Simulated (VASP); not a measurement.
Na: single point with PBE

Crystal: Na.

```xyz
2
Lattice="3.7670 -0.0283 -0.0283 -1.9080 3.2764 -0.0103 -0.0462 -0.0462 6.1540" Properties=species:S:1:pos:R:3 pbc="T T T"
Na   -0.0279    2.1633    1.5222
Na    1.8407    1.0387    4.5932
```

This cell differs from its parent crystal: equal xy, yz and zx shear strains of -1.5 %.

* Program: VASP 6.6.1
* Task: single point
* Functional: PBE
* Potentials or basis: VASP PAW PBE potentials, release 64 (Na_pv)
* Cutoff: 520 eV
* k mesh: 13 × 13 × 7
* Occupations: fermi-dirac, width 0.05 eV
* Spin: no spin polarisation

The pressure is -0.1 GPa. The largest force is 0.006 eV/Å. The band gap on the k mesh is zero (bands 7 and 8 overlap by 3.45 eV).

Forces on the atoms (eV/Å):
```
Na   0.006  0.000  0.000
Na  -0.006  0.000  0.000
```

Stress tensor (GPa, compression positive):
```
-0.18  0.05  0.06
 0.05 -0.18  0.06
 0.06  0.06 -0.07
```

Levels at points of the mesh, in eV from the Fermi level:
| k point | band 4 | band 5 | band 6 | band 7 | band 8 | band 9 | band 10 | band 11 |
| --- | --- | --- | --- | --- | --- | --- | --- | --- |
| (0.00, 0.00, 0.00) | -24.91 | -24.91 | -24.91 | -3.23 | 0.56 | 0.94 | 9.76 | 10.00 |

Wall time 2.8 min on 1 thread of AMD EPYC 9R45 96-Core Processor (Zen 5), on a shared host, peak memory 0.5 GiB.

Caveat: the cell differs from its parent crystal (equal xy, yz and zx shear strains of -1.5 %).
